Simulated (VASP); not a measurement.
# Cu (I4/mmm) in VASP: notebook, part 2 of 3

VASP 6.6.1. Earlier steps stand in the parts before.

## 3. Electric field gradients, PBEsol (equal xx and yy strain of -1 %)

The input, INCAR:

```
ALGO = Normal
EDIFF = 1E-8
ENCUT = 520
GGA = PS
GGA_COMPAT = False
ISIF = 2
ISMEAR = -1
LASPH = True
LCHARG = False
LEFG = True
LREAL = False
LWAVE = False
NBANDS = 12
NELM = 120
PREC = Accurate
SIGMA = 0.03
```

The input, KPOINTS:

```
k-points
0
Gamma
  17 17 17
```

The input, POSCAR:

```
Cu
1.0
    0.0000000000      1.7894250000      1.8075000000
    1.7894250000      0.0000000000      1.8075000000
    1.7894250000      1.7894250000      0.0000000000
Cu
1
Direct
    0.0000000000      0.0000000000      0.0000000000
```

Potentials or basis: VASP PAW PBE potentials, release 64 (Cu).

Command:

```console
> cat potpaw_PBE.64/Cu/POTCAR > POTCAR
> mpirun -np 1 vasp_std > vasp.out
```

OUTCAR:

```text
EDIFF = 1E-8
   ENCUT = 520
   GGA = PS
   ISIF = 2
   ISMEAR = -1
   LASPH = True
   LREAL = False
   NELM = 120
   PREC = Accurate

 ion  position               nearest neighbor table
   1  0.000  0.000  0.000-

  LATTYP: Found a body centered tetragonal cell.
 ALAT       =     2.5306291038
 C/A-ratio  =     1.4284985479

  Lattice vectors:

 A1 = (  -1.7894250000,   0.0000000000,   1.8075000000)
 A2 = (   1.7894250000,   0.0000000000,   1.8075000000)
 A3 = (   0.0000000000,   1.7894250000,  -1.8075000000)

Analysis of symmetry for initial positions (statically):
=====================================================================
 Subroutine PRICEL returns:
 Original cell was already a primitive cell.

 Routine SETGRP: Setting up the symmetry group for a
 body centered tetragonal supercell.

 Subroutine GETGRP returns: Found 16 space group operations
 (whereof 16 operations were pure point group operations)
 out of a pool of 16 trial point group operations.

The static configuration has the point symmetry D_4h.

Analysis of symmetry for dynamics (positions and initial velocities):
=====================================================================
 Subroutine PRICEL returns:
 Original cell was already a primitive cell.

 Routine SETGRP: Setting up the symmetry group for a
 body centered tetragonal supercell.

 Subroutine GETGRP returns: Found 16 space group operations
 (whereof 16 operations were pure point group operations)
 out of a pool of 16 trial point group operations.

The dynamic configuration has the point symmetry D_4h.

 Subroutine INISYM returns: Found 16 space group operations
[... 162 lines left out ...]
     12      35.6485      0.00000
[... 331 lines left out ...]
 k-point    24 :      -0.1176    0.0588    0.0000
  band No.  band energies     occupation
      1      -1.0915      2.00000
      2       4.3922      2.00000
      3       4.6639      2.00000
      4       4.7035      2.00000
      5       5.3207      2.00000
      6       5.4284      2.00000
      7      26.0482      0.00000
      8      28.5922      0.00000
      9      32.2565      0.00000
     10      33.6380      0.00000
     11      36.2258      0.00000
     12      36.6144      0.00000

 [... further k-points ...]

------------------------ aborting loop because EDIFF is reached ----------------------------------------

  FORCE on cell =-STRESS in cart. coord.  units (eV):
  Direction    XX          YY          ZZ          XY          YZ          ZX
  --------------------------------------------------------------------------------------
  -------------------------------------------------------------------------------------
  Total       -0.2112146     -0.2112146     -0.2612030      0.0000000      0.0000000     -0.0000000
  in kB      -29.2347345    -29.2347345    -36.1537615      0.0000000      0.0000000     -0.0000000
  external PRESSURE =     -31.5410768 kB  Pullay stress =       0.0000000 kB

 VOLUME and BASIS-vectors are now :
 -----------------------------------------------------------------------------
  energy-cutoff  :      520.00
  volume of cell :       11.58
      direct lattice vectors                 reciprocal lattice vectors
     0.000000000  1.789425000  1.807500000    -0.279419367  0.279419367  0.276625173
     1.789425000  0.000000000  1.807500000     0.279419367 -0.279419367  0.276625173
     1.789425000  1.789425000  0.000000000     0.279419367  0.279419367 -0.276625173

 POSITION                                       TOTAL-FORCE (eV/Angst)
 -----------------------------------------------------------------------------------
      0.00000      0.00000      0.00000         0.000000      0.000000      0.000000
 -----------------------------------------------------------------------------------
    total drift:                                0.000000     -0.000000      0.000000

  FREE ENERGIE OF THE ION-ELECTRON SYSTEM (eV)
  ---------------------------------------------------
  free  energy   TOTEN  =        -4.3059665967 eV

  energy  without entropy=       -4.3051654149  energy(sigma->0) =       -4.30556601

 Electric field gradients (V/A^2)
---------------------------------------------------------------------
 ion       V_xx      V_yy      V_zz      V_xy      V_xz      V_yz
---------------------------------------------------------------------
   1      -0.314    -0.314     0.627     0.003     0.002     0.002
---------------------------------------------------------------------

 Electric field gradients after diagonalization (V/A^2)
 (convention: |V_zz| > |V_xx| > |V_yy|)
----------------------------------------------------------------------
 ion       V_xx      V_yy      V_zz     asymmetry (V_yy - V_xx)/ V_zz
----------------------------------------------------------------------
   1      -0.317    -0.311     0.627       0.010
----------------------------------------------------------------------

           NMR quadrupolar parameters

 Cq : quadrupolar parameter    Cq=e*Q*V_zz/h
 eta: asymmetry parameters     (V_yy - V_xx)/ V_zz
 Q  : nuclear electric quadrupole moment in mb (millibarn)
----------------------------------------------------------------------
 ion       Cq(MHz)       eta       Q (mb)
----------------------------------------------------------------------
   1       0.002       0.010       1.000
----------------------------------------------------------------------
```

OSZICAR:

```text
N       E                     dE             d eps       ncg     rms          rms(c)
DAV:   1     0.409531842790E+02    0.40953E+02   -0.53946E+03 10880   0.155E+03
DAV:   2    -0.410222289080E+01   -0.45055E+02   -0.41534E+02  9984   0.204E+02
DAV:   3    -0.539203614885E+01   -0.12898E+01   -0.12822E+01 11328   0.395E+01
DAV:   4    -0.539977341670E+01   -0.77373E-02   -0.77363E-02 10976   0.271E+00
DAV:   5    -0.539984548187E+01   -0.72065E-04   -0.72064E-04 11632   0.263E-01    0.841E+00
DAV:   6    -0.475379373479E+01    0.64605E+00   -0.17397E+01 11548   0.793E+01    0.428E+00
DAV:   7    -0.432045917808E+01    0.43333E+00   -0.26762E+00 11596   0.310E+01    0.592E-01
DAV:   8    -0.430762495224E+01    0.12834E-01   -0.52753E-03 11048   0.105E+00    0.302E-01
DAV:   9    -0.430595720669E+01    0.16677E-02   -0.90168E-03 12088   0.162E+00    0.202E-02
DAV:  10    -0.430596563193E+01   -0.84252E-05   -0.23787E-05 12556   0.707E-02    0.791E-03
DAV:  11    -0.430596655397E+01   -0.92204E-06   -0.12237E-06 12200   0.219E-02    0.266E-04
DAV:  12    -0.430596656836E+01   -0.14388E-07   -0.10004E-08  7620   0.124E-03    0.831E-05
DAV:  13    -0.430596659018E+01   -0.21823E-07   -0.24750E-09  6864   0.670E-04    0.168E-05
DAV:  14    -0.430596659670E+01   -0.65120E-08   -0.24277E-10  5768   0.234E-04
   1 F= -.43059666E+01 E0= -.43055660E+01  d E =-.801182E-03
```

Run time: 47 s. Hardware: 1 thread of Intel Xeon 8481C, shared host; peak memory 0.17 GiB.

What came out:

```yaml
Free_energy: -4.3060 eV
Pressure: -3.2 GPa
Band_gap_on_the_k_mesh: zero (an odd number of electrons rules out a gap without spin polarisation)
Largest_electric_field_gradient_by_atom: Cu +0.6 V/Å²
```

Electric field gradients, principal values (V/Å²):
```tsv
atom	least	middle	greatest (by size)
1 Cu	-0.311	-0.317	0.627
```

Caveat: the cell differs from its parent crystal (equal xx and yy strain of -1 %); the cell stands under tension; without QUAD_EFG the Cq values of the log hold for a quadrupole moment of 1 mb, not for the nuclei; the PAW data sets were made with another functional, which shifts forces and pressure a little.

## 4. Electric field gradients, PBEsol (equal xx and yy strain of +2 %)

The input, INCAR:

```
SYSTEM = Cu
ALGO = Normal ; EDIFF = 1E-8
ENCUT = 520 ; GGA = PS
GGA_COMPAT = .False. ; ISIF = 2
ISMEAR = -1 ; LASPH = .True.
LCHARG = .False. ; LEFG = .True.
LREAL = .False. ; LWAVE = .False.
NBANDS = 12 ; NELM = 120
PREC = Accurate ; SIGMA = 0.03
```

The input, KPOINTS:

```
k-points
0
Gamma
  17 17 17
  0 0 0
```

The input, POSCAR:

```
Cu
1.0
    0.0000000000      1.8436500000      1.8075000000
    1.8436500000      0.0000000000      1.8075000000
    1.8436500000      1.8436500000      0.0000000000
Cu
1
Direct
    0.0000000000      0.0000000000      0.0000000000
```

Potentials or basis: VASP PAW PBE potentials, release 64 (Cu).

Command:

```console
> cat potpaw_PBE.64/Cu/POTCAR > POTCAR
> mpirun -np 1 vasp_std > vasp.out
```

OUTCAR:

```text
SYSTEM = Cu
   EDIFF = 1E-8
   ENCUT = 520
   GGA = PS
   ISIF = 2
   ISMEAR = -1
   LASPH = .True.
   LREAL = .False.
   NELM = 120
   PREC = Accurate

 ion  position               nearest neighbor table
   1  0.000  0.000  0.000-

  LATTYP: Found a body centered tetragonal cell.
 ALAT       =     2.6073148343
 C/A-ratio  =     1.3864838847

  Lattice vectors:

 A1 = (   0.0000000000,  -1.8436500000,  -1.8075000000)
 A2 = (   0.0000000000,   1.8436500000,  -1.8075000000)
 A3 = (   1.8436500000,   0.0000000000,   1.8075000000)

Analysis of symmetry for initial positions (statically):
=====================================================================
 Subroutine PRICEL returns:
 Original cell was already a primitive cell.

 Routine SETGRP: Setting up the symmetry group for a
 body centered tetragonal supercell.

[... 541 lines left out ...]

 VOLUME and BASIS-vectors are now :
 -----------------------------------------------------------------------------
  energy-cutoff  :      520.00
  volume of cell :       12.29
      direct lattice vectors                 reciprocal lattice vectors
     0.000000000  1.843650000  1.807500000    -0.271201150  0.271201150  0.276625173
     1.843650000  0.000000000  1.807500000     0.271201150 -0.271201150  0.276625173
     1.843650000  1.843650000  0.000000000     0.271201150  0.271201150 -0.276625173

 POSITION                                       TOTAL-FORCE (eV/Angst)
 -----------------------------------------------------------------------------------
      0.00000      0.00000      0.00000        -0.000000     -0.000000      0.000000
 -----------------------------------------------------------------------------------
    total drift:                                0.000000      0.000000      0.000000

  FREE ENERGIE OF THE ION-ELECTRON SYSTEM (eV)
  ---------------------------------------------------
  free  energy   TOTEN  =        -4.2739196076 eV

  energy  without entropy=       -4.2727163628  energy(sigma->0) =       -4.27331799

 Electric field gradients (V/A^2)
---------------------------------------------------------------------
 ion       V_xx      V_yy      V_zz      V_xy      V_xz      V_yz
---------------------------------------------------------------------
   1       0.386     0.386    -0.771     0.000     0.003     0.003
---------------------------------------------------------------------

 Electric field gradients after diagonalization (V/A^2)
 (convention: |V_zz| > |V_xx| > |V_yy|)
----------------------------------------------------------------------
 ion       V_xx      V_yy      V_zz     asymmetry (V_yy - V_xx)/ V_zz
----------------------------------------------------------------------
   1       0.386     0.386    -0.771       0.000
----------------------------------------------------------------------

           NMR quadrupolar parameters

 Cq : quadrupolar parameter    Cq=e*Q*V_zz/h
 eta: asymmetry parameters     (V_yy - V_xx)/ V_zz
 Q  : nuclear electric quadrupole moment in mb (millibarn)
----------------------------------------------------------------------
 ion       Cq(MHz)       eta       Q (mb)
----------------------------------------------------------------------
   1      -0.002       0.000       1.000
----------------------------------------------------------------------
```

OSZICAR:

```text
N       E                     dE             d eps       ncg     rms          rms(c)
DAV:   1     0.425117365011E+02    0.42512E+02   -0.53984E+03 10696   0.152E+03
DAV:   2    -0.399026096306E+01   -0.46502E+02   -0.42986E+02  9964   0.202E+02
DAV:   3    -0.533232849711E+01   -0.13421E+01   -0.13340E+01 11300   0.401E+01
DAV:   4    -0.534064516475E+01   -0.83167E-02   -0.83156E-02 11052   0.279E+00
DAV:   5    -0.534072440129E+01   -0.79237E-04   -0.79236E-04 11636   0.278E-01    0.832E+00
DAV:   6    -0.477897925697E+01    0.56175E+00   -0.18354E+01 11564   0.801E+01    0.465E+00
DAV:   7    -0.428631649235E+01    0.49266E+00   -0.29584E+00 11556   0.322E+01    0.524E-01
DAV:   8    -0.427601564932E+01    0.10301E-01   -0.68056E-03 11852   0.147E+00    0.343E-01
DAV:   9    -0.427391425066E+01    0.21014E-02   -0.12315E-02 11860   0.187E+00    0.260E-02
DAV:  10    -0.427391821687E+01   -0.39662E-05   -0.40838E-05 14324   0.106E-01    0.722E-03
DAV:  11    -0.427391963666E+01   -0.14198E-05   -0.65024E-07 11992   0.151E-02    0.705E-04
DAV:  12    -0.427391959356E+01    0.43107E-07   -0.28785E-08  8268   0.287E-03    0.106E-04
DAV:  13    -0.427391960549E+01   -0.11928E-07   -0.19853E-09  6748   0.636E-04    0.111E-05
DAV:  14    -0.427391960756E+01   -0.20777E-08   -0.40455E-10  5768   0.285E-04
   1 F= -.42739196E+01 E0= -.42733180E+01  d E =-.120324E-02
```

stdout:

```text
POSCAR found type information on POSCAR Cu
 POSCAR found :  1 types and       1 ions
 scaLAPACK will be used
 -----------------------------------------------------------------------------
|                                                                             |
|                                                                             |
|     You enforced a specific xc type in the INCAR file but a different       |
|     I HOPE YOU KNOW WHAT YOU ARE DOING!                                     |
|                                                                             |
 -----------------------------------------------------------------------------

 LDA part: xc-table for (Slater+PW92), standard interpolation
 POSCAR, INCAR and KPOINTS ok, starting setup
 FFT: planning ... GRIDC
 FFT: planning ... GRID_SOFT
 FFT: planning ... GRID
 WAVECAR not read
 entering main loop
ion   1
```

It took 56 s on 1 thread of Intel Xeon 8481C, shared host; peak memory 0.17 GiB.

Results:

| Quantity | Value |
| --- | --- |
| Free energy | -4.2739 eV |
| Pressure | -10.8 GPa |
| Band gap on the k mesh | zero (an odd number of electrons rules out a gap without spin polarisation) |
| Largest electric field gradient by atom | Cu -0.8 V/Å² |

Stress tensor (GPa, compression positive):
```
-11.10   0.00   0.00
  0.00 -11.10   0.00
  0.00   0.00 -10.18
```

Electric field gradients, principal values (V/Å²):
| atom | least | middle | greatest (by size) |
| --- | --- | --- | --- |
| 1 Cu | 0.386 | 0.386 | -0.771 |

Caveat: the cell differs from its parent crystal (equal xx and yy strain of +2 %); the cell stands under tension; without QUAD_EFG the Cq values of the log hold for a quadrupole moment of 1 mb, not for the nuclei; the PAW data sets were made with another functional, which shifts forces and pressure a little.

[end of part 2 of 3]
